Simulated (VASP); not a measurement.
# Cu: single point with PBE

Cu:

```
CELL_PARAMETERS angstrom
0.00000 1.80750 1.80750
1.80750 0.00000 1.80750
1.80750 1.80750 0.00000
ATOMIC_POSITIONS crystal
Cu 0.00000 0.00000 0.00000
```

```json
{
  "Program": "VASP 6.6.1",
  "Task": "single point",
  "Functional": "PBE",
  "Potentials or basis": "VASP PAW PBE potentials, release 64 (Cu)",
  "Cutoff": "600 eV",
  "k mesh": "13 × 13 × 13",
  "Occupations": "gaussian, width 0.028 eV",
  "Spin": "no spin polarisation",
  "Dipole correction": "no",
  "Further INCAR settings": "ALGO = Normal; EDIFF = 1e-06; NBANDS = 12"
}
```

| Property | Result |
| --- | --- |
| Pressure | 2.3 GPa |
| Band gap on the k mesh | zero (an odd number of electrons rules out a gap without spin polarisation) |

Levels at points of the mesh, in eV from the Fermi level:
```
           k point  band 2  band 3  band 4  band 5  band 6  band 7  band 8  band 9  band 10  band 11
(0.00, 0.00, 0.00)   -3.24   -3.24   -3.24   -2.42   -2.42   22.39   25.03   25.03    25.03    27.52
```

Wall time 8.7 s on 1 thread of Intel Xeon 8259CL, on a shared host, peak memory 0.13 GiB.
